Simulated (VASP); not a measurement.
# K2ZrS3: single point with PBEsol

Crystal: K2ZrS3.

```
K Zr S
1.0
     6.73544   -2.01712    1.39926
     6.73544    2.01712    1.39926
    -5.03911    0.00000    5.54958
K Zr S
2 1 3
Cartesian
  2.8129 0.0000 6.1231
  4.0720 0.0000 1.9465
  -0.2980 0.0000 3.4766
  10.9284 0.0000 5.6480
  6.8155 0.0000 6.3226
  0.9645 0.0000 1.5275
```

```json
{"Program": "VASP 6.6.1", "Task": "single point", "Functional": "PBEsol", "Potentials or basis": "VASP PAW PBE potentials, release 64 (K_sv, Zr_sv, S)", "Cutoff": "500 eV", "k mesh": "6 × 6 × 4", "Occupations": "fermi-dirac, width 0.03 eV", "Spin": "no spin polarisation"}
```

| Property | Result |
| --- | --- |
| Pressure | 0.1 GPa |
| Largest force | 0.009 eV/Å |
| Band gap on the k mesh | 2.26 eV, indirect (least direct gap 2.56 eV) |

Forces in eV/Å, atoms in the order of the input:
```
K   -0.004  0.000  0.001
K    0.003  0.000 -0.005
Zr   0.002  0.000  0.005
S   -0.008  0.000 -0.003
S    0.004  0.000  0.008
S    0.003  0.000 -0.005
```

Levels at points of the mesh, in eV from the valence-band top:
| k point | band 20 | band 21 | band 22 | band 23 | band 24 | band 25 | band 26 | band 27 | band 28 | band 29 |
| --- | --- | --- | --- | --- | --- | --- | --- | --- | --- | --- |
| (0.00, 0.00, 0.00) | -1.47 | -1.36 | -0.75 | -0.53 | 0.00 | 2.62 | 3.21 | 3.30 | 3.83 | 4.18 |
| (0.50, 0.00, 0.00) | -1.47 | -1.38 | -1.24 | -0.82 | -0.34 | 2.78 | 3.00 | 3.09 | 3.43 | 4.01 |
| (0.50, 0.50, 0.00) | -1.66 | -1.06 | -0.47 | -0.36 | -0.02 | 2.74 | 3.17 | 3.29 | 4.29 | 4.82 |
| (0.00, 0.00, 0.50) | -1.46 | -1.32 | -0.47 | -0.38 | -0.05 | 2.86 | 3.23 | 3.35 | 3.92 | 4.77 |
| (0.50, 0.00, 0.50) | -1.57 | -1.35 | -1.13 | -0.83 | -0.43 | 2.91 | 3.01 | 3.17 | 3.55 | 3.97 |
| (0.50, 0.50, 0.50) | -1.54 | -1.00 | -0.45 | -0.28 | -0.08 | 2.48 | 3.31 | 3.51 | 4.42 | 4.66 |

Run time: 5.2 min on 1 thread of AMD EPYC 9R45 96-Core Processor (Zen 5) (shared host), peak memory 0.51 GiB.

Caveat: the PAW data sets were made with another functional, which shifts forces and pressure a little. PBEsol gaps usually lie below the measured ones, often by a third to a half.
